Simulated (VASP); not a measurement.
# Ag (Fm-3m) in VASP: relaxation of cell and atoms with PBEsol

Aim: the relaxation of cell and atoms of Ag with PBEsol.

Program: VASP 6.6.1. These are calculated values, not measurements. Logs are shortened: lines on timing, memory, paths and dates and some standing lists are left out, and cuts for length are marked.

**1. The cell of the first run**

The structure is cubic, space group Fm-3m (No. 225). The conventional cell has a = 4.090 Å, b = 4.090 Å, c = 4.090 Å, α = 90.00°, β = 90.00°, γ = 90.00°. Within 3.8 Å of Ag (site symmetry m-3m) lie 12 Ag at 2.89 Å.

**2. Relaxation of cell and atoms, PBEsol**

The input, INCAR:

```
ALGO = Fast
EDIFF = 1E-6
EDIFFG = -0.003
ENCUT = 600
GGA = PS
IBRION = 2
ISIF = 3
ISMEAR = 0
LASPH = T
LCHARG = F
LREAL = F
LWAVE = F
NELM = 80
NSW = 80
PREC = Accurate
SIGMA = 0.1
```

The input, KPOINTS:

```
k-points
0
Gamma
  34 34 34
```

The input, POSCAR:

```
Ag
1.0
    0.0000000000      2.0450000000      2.0450000000
    2.0450000000      0.0000000000      2.0450000000
    2.0450000000      2.0450000000      0.0000000000
Ag
1
Direct
    0.0000000000      0.0000000000      0.0000000000
```

Potentials or basis: VASP PAW PBE potentials, release 64 (Ag).

Launch:

```
cat potpaw_PBE.64/Ag/POTCAR > POTCAR
mpirun -np 1 vasp_std > vasp.out
```

OUTCAR:

```text
EDIFF = 1E-6
   EDIFFG = -0.003
   ENCUT = 600
   GGA = PS
   IBRION = 2
   ISIF = 3
   ISMEAR = 0
   LASPH = T
   LREAL = F
   NELM = 80
   NSW = 80
   PREC = Accurate

 ion  position               nearest neighbor table
   1  0.000  0.000  0.000-

  LATTYP: Found a face centered cubic cell.
 ALAT       =     4.0900000000

  Lattice vectors:

 A1 = (   0.0000000000,   2.0450000000,   2.0450000000)
 A2 = (   2.0450000000,   0.0000000000,   2.0450000000)
 A3 = (   2.0450000000,   2.0450000000,   0.0000000000)

Analysis of symmetry for initial positions (statically):
=====================================================================
 Subroutine PRICEL returns:
 Original cell was already a primitive cell.

 Routine SETGRP: Setting up the symmetry group for a
 face centered cubic supercell.

 Subroutine GETGRP returns: Found 48 space group operations
 (whereof 48 operations were pure point group operations)
 out of a pool of 48 trial point group operations.

The static configuration has the point symmetry O_h .

Analysis of symmetry for dynamics (positions and initial velocities):
=====================================================================
 Subroutine PRICEL returns:
 Original cell was already a primitive cell.

 Routine SETGRP: Setting up the symmetry group for a
 face centered cubic supercell.

 Subroutine GETGRP returns: Found 48 space group operations
 (whereof 48 operations were pure point group operations)
 out of a pool of 48 trial point group operations.

The dynamic configuration has the point symmetry O_h .

 Subroutine INISYM returns: Found 48 space group operations
 (whereof 48 operations are pure point group operations),
 and found     1 'primitive' translations

----------------------------------------------------------------------------------------

                                     Primitive cell

  volume of cell :      17.1045

  direct lattice vectors                    reciprocal lattice vectors
     0.000000000  2.045000000  2.045000000    -0.244498778  0.244498778  0.244498778
     2.045000000  0.000000000  2.045000000     0.244498778 -0.244498778  0.244498778
     2.045000000  2.045000000  0.000000000     0.244498778  0.244498778 -0.244498778

  length of vectors
     2.892066735  2.892066735  2.892066735     0.423484305  0.423484305  0.423484305

  position of ions in fractional coordinates (direct lattice)
     0.000000000  0.000000000  0.000000000

  ion indices of the primitive-cell ions
   primitive index   ion index
                 1           1

----------------------------------------------------------------------------------------

 KPOINTS: k-points

Automatic generation of k-mesh.
 Grid dimensions read from file:
 generate k-points for:   34   34   34

 Generating k-lattice:

  Cartesian coordinates                     Fractional coordinates (reciprocal lattice)
    -0.007191141  0.007191141  0.007191141     0.029411765  0.000000000  0.000000000
     0.007191141 -0.007191141  0.007191141     0.000000000  0.029411765  0.000000000
     0.007191141  0.007191141 -0.007191141     0.000000000  0.000000000  0.029411765

  Length of vectors
     0.012455421  0.012455421  0.012455421

  Shift w.r.t. Gamma in fractional coordinates (k-lattice)
     0.000000000  0.000000000  0.000000000

 Subroutine IBZKPT returns following result:
 ===========================================

 Found   1059 irreducible k-points:

 Following reciprocal coordinates:
            Coordinates               Weight
  0.000000  0.000000  0.000000      1.000000
  0.029412  0.000000  0.000000      8.000000
  0.058824  0.000000  0.000000      8.000000
  0.088235  0.000000  0.000000      8.000000
  0.117647  0.000000  0.000000      8.000000
  0.147059  0.000000  0.000000      8.000000
[... 16 lines left out ...]
  0.147059  0.029412  0.000000     24.000000
  0.176471  0.029412  0.000000     24.000000
 [... further k-points ...]
   k-points           NKPTS =   1059   k-points in BZ     NKDIM =   1059   number of bands    NBANDS=      9
   number of dos      NEDOS =    301   number of ions     NIONS =      1
   total plane-waves  NPLWV =  13824
   dimension x,y,z NGX =    24 NGY =   24 NGZ =   24
   dimension x,y,z NGXF=    48 NGYF=   48 NGZF=   48
   ions per type =               1
   NGX,Y,Z   is equivalent  to a cutoff of  13.80, 13.80, 13.80 a.u.
   NGXF,Y,Z  is equivalent  to a cutoff of  27.59, 27.59, 27.59 a.u.
 SYSTEM =  unknown system
   PREC   = accura    normal or accurate (medium, high low for compatibility)
   ISTART =      0    job   : 0-new  1-cont  2-samecut
   ICHARG =      2    charge: 1-file 2-atom 10-const
   ISPIN  =      1    spin polarized calculation?
   LNONCOLLINEAR =      F non collinear calculations
   LSORBIT =      F    spin-orbit coupling
   LASPH  =      T    aspherical Exc in radial PAW
   ENCUT  =  600.0 eV  44.10 Ry    6.64 a.u.   5.78  5.78  5.78*2*pi/ulx,y,z
   NELM   =     80;   NELMIN=  2; NELMDL= -5     # of ELM steps
   EDIFF  = 0.1E-05   stopping-criterion for ELM
   LREAL  =      F    real-space projection
   EDIFFG = -.3E-02   stopping-criterion for IOM
   NSW    =     80    number of steps for IOM
   IBRION =      2    ionic relax: 0-MD 1-quasi-New 2-CG
   NFREE  =      1    steps in history (QN), initial steepest desc. (CG)
   ISIF   =      3    stress and relaxation
   ISYM   =      2    0-nonsym 1-usesym 2-fastsym
   POTIM  = 0.5000    time-step for ionic-motion
   TEBEG  =    0.0;   TEEND  =   0.0 temperature during run
   PSTRESS=    0.0 pullay stress
   NELECT =      11.0000    total number of electrons
   NUPDOWN=      -1.0000    fix difference up-down
   EMIN   =  10.00;   EMAX   =-10.00  energy-range for DOS
   EFERMI =   0.00;   METHOD = LEGACY
   ISMEAR =     0;   SIGMA  =   0.10  broadening in eV -4-tet -1-fermi 0-gaus
   EFERMI_NEDOS =   21; number of points for ismear=-14 and -15
   IALGO  =     68    algorithm
   IMIX   =      4    mixing-type and parameters
     AMIX     =   0.40;   BMIX     =  1.00
     AMIX_MAG =   1.60;   BMIX_MAG =  1.00
  volume/ion in A,a.u.               =      17.10       115.43
  Fermi-wavevector in a.u.,A,eV,Ry     =   1.413088  2.670348 27.168338  1.996817
  Thomas-Fermi vector in A             =   2.534769
   LORBIT       =      0    0 simple, 1 ext, 2 COOP (PROOUT), +10 PAW based schemes
   GGA     = PS    functional components
   LHFCALC =     F    Hartree Fock is set to
   AEXX    =    0.0000 exact exchange contribution
   IVDW    =     0    specifies the selected vdW correction
   LEPSILON=     F    determine dielectric tensor
   LRPA    =     F    only Hartree local field effects (RPA)
 conjugate gradient relaxation of ions
 non-spin polarized calculation
 RMM-DIIS sequential band-by-band and
 Gauss-broadening in eV      SIGMA  =   0.10
  energy-cutoff  :      600.00
  volume of cell :       17.10
 maximum number of plane-waves:       588
   NGX = 11   NGY = 11   NGZ = 11

--------------------------------------- Ionic step        1  -------------------------------------------

 number of electron      10.9999999 magnetization

 Free energy of the ion-electron system (eV)
  ---------------------------------------------------
  ext. energy  EPLUGINS =         0.00000000
  ---------------------------------------------------
  free energy    TOTEN  =        -3.30507395 eV

  energy without entropy =       -3.30341813  energy(sigma->0) =       -3.30424604

------------------------ aborting loop because EDIFF is reached ----------------------------------------

  FORCE on cell =-STRESS in cart. coord.  units (eV):
  Direction    XX          YY          ZZ          XY          YZ          ZX
  --------------------------------------------------------------------------------------
  -------------------------------------------------------------------------------------
  Total       -0.3251597     -0.3251597     -0.3251597      0.0000000      0.0000000     -0.0000000
  in kB      -30.4577170    -30.4577170    -30.4577170      0.0000000      0.0000000     -0.0000000
  external PRESSURE =     -30.4577170 kB  Pullay stress =       0.0000000 kB
[... 86 lines left out ...]
  FREE ENERGIE OF THE ION-ELECTRON SYSTEM (eV)
  ---------------------------------------------------
  free  energy   TOTEN  =        -3.3100479247 eV

  energy  without entropy=       -3.3085018125  energy(sigma->0) =       -3.30927487

[... ionic steps 4 to 11 ...]

--------------------------------------- Ionic step       12  -------------------------------------------

 number of electron      11.0000001 magnetization

------------------------ aborting loop because EDIFF is reached ----------------------------------------

  FORCE on cell =-STRESS in cart. coord.  units (eV):
  Direction    XX          YY          ZZ          XY          YZ          ZX
  --------------------------------------------------------------------------------------
  -------------------------------------------------------------------------------------
  Total       -0.0038692     -0.0038692     -0.0038692      0.0000000      0.0000000     -0.0000000
  in kB       -0.3729559     -0.3729559     -0.3729559      0.0000000      0.0000000     -0.0000000
  external PRESSURE =      -0.3729559 kB  Pullay stress =       0.0000000 kB
[... 55 lines left out ...]
  energy  without entropy=       -3.3085009249  energy(sigma->0) =       -3.30927500

--------------------------------------- Ionic step       14  -------------------------------------------

 number of electron      11.0000001 magnetization

 Free energy of the ion-electron system (eV)
  ---------------------------------------------------
  ext. energy  EPLUGINS =         0.00000000
  ---------------------------------------------------
  free energy    TOTEN  =        -3.31004930 eV

  energy without entropy =       -3.30850152  energy(sigma->0) =       -3.30927541

 E-fermi :   8.6312     XC(G=0): -12.5658

 val. band max:        8.6155464576   @ k =   0.5000   0.2647   0.0882
 cond. band min:       8.6374042532   @ k =  -0.2647   0.2647   0.0000
 fundamental gap:      0.0218577956
 Fermi energy:         8.6311729851

 k-point     1 :       0.0000    0.0000    0.0000
  band No.  band energies     occupation
      1       0.5699      2.00000
      2       3.7244      2.00000
      3       3.7244      2.00000
      4       3.7244      2.00000
      5       4.8195      2.00000
      6       4.8195      2.00000
      7      24.6304      0.00000
      8      28.3547      0.00000
      9      28.3547      0.00000
[... 265 lines left out ...]
 k-point    24 :       0.1765    0.0294    0.0000
  band No.  band energies     occupation
      1       1.4074      2.00000
      2       3.5847      2.00000
      3       3.9212      2.00000
      4       3.9241      2.00000
      5       4.7286      2.00000
      6       4.8506      2.00000
      7      23.0686      0.00000
      8      25.5383      0.00000
      9      28.0411      0.00000

 [... further k-points ...]

------------------------ aborting loop because EDIFF is reached ----------------------------------------

  FORCE on cell =-STRESS in cart. coord.  units (eV):
  Direction    XX          YY          ZZ          XY          YZ          ZX
  --------------------------------------------------------------------------------------
  -------------------------------------------------------------------------------------
  Total       -0.0011259     -0.0011259     -0.0011259      0.0000000      0.0000000     -0.0000000
  in kB       -0.1085417     -0.1085417     -0.1085417      0.0000000      0.0000000     -0.0000000
  external PRESSURE =      -0.1085417 kB  Pullay stress =       0.0000000 kB
[... 16 lines left out ...]
  FREE ENERGIE OF THE ION-ELECTRON SYSTEM (eV)
  ---------------------------------------------------
  free  energy   TOTEN  =        -3.3100492989 eV

  energy  without entropy=       -3.3085015187  energy(sigma->0) =       -3.30927541

 reached required accuracy - stopping structural energy minimisation
```

Wall time 7.2 min (1 thread of Intel Xeon 8259CL, shared host); peak memory 0.36 GiB.

Results:

```
Free energy                           : -3.3100 eV
Relaxed volume                        : 16.62 Å³/atom
Relaxed cell                          : a = 2.864 Å, b = 2.864 Å, c = 2.864 Å, α = 60.00°, β = 60.00°, γ = 60.00°
Space group after relaxing (to 0.1 Å) : Fm-3m (No. 225)
Energy gained by relaxing             : 5.0 meV/atom
Ionic steps                           : 14
Pressure after relaxing               : 0.0 GPa
Band gap on the k mesh                : zero (an odd number of electrons rules out a gap without spin polarisation)
```

The path:
| step | energy change (eV) | largest force (eV/Å) | pressure (GPa) | volume (Å³) |
| --- | --- | --- | --- | --- |
| 1 | 0.0000 | 0.0000 | -3.05 | 17.10 |
| 2 | -0.0028 | 0.0000 | 2.48 | 16.31 |
| 3 | -0.0050 | 0.0000 | 0.36 | 16.61 |
| 4 | -0.0049 | 0.0000 | -0.31 | 16.66 |
| 5 | -0.0050 | 0.0000 | -0.20 | 16.64 |
| 6 | -0.0050 | 0.0000 | -0.08 | 16.62 |
| 7 | -0.0050 | 0.0000 | -0.05 | 16.62 |
| 8 | -0.0050 | 0.0000 | -0.05 | 16.62 |
| 9 | -0.0050 | 0.0000 | -0.04 | 16.62 |
| 10 | -0.0050 | 0.0000 | -0.05 | 16.62 |
| 11 | -0.0050 | 0.0000 | -0.05 | 16.62 |
| 12 | -0.0050 | 0.0000 | -0.04 | 16.62 |
| 13 | -0.0050 | 0.0000 | -0.04 | 16.62 |
| 14 | -0.0050 | 0.0000 | -0.01 | 16.62 |

Final structure:
```
Ag
1.0
     0.00000    2.02549    2.02549
     2.02549    0.00000    2.02549
     2.02549    2.02549    0.00000
Ag
1
Cartesian
  2.0255 0.0000 2.0255
```

Levels at points of the mesh, in eV from the Fermi level:
```
           k point  band 3  band 4  band 5  band 6  band 7  band 8  band 9
(0.00, 0.00, 0.00)   -4.91   -4.91   -3.81   -3.81   16.00   19.72   19.72
(0.50, 0.00, 0.00)   -4.93   -2.98   -2.98   -0.57    3.69   15.24   18.04
(0.50, 0.50, 0.00)   -3.01   -2.76   -2.76    1.48    6.88   10.69   10.69
```

Caveat: the PAW data sets were made with another functional, which shifts forces and pressure a little.

The gap in the log of VASP goes by the Fermi energy; the results here count the filled bands.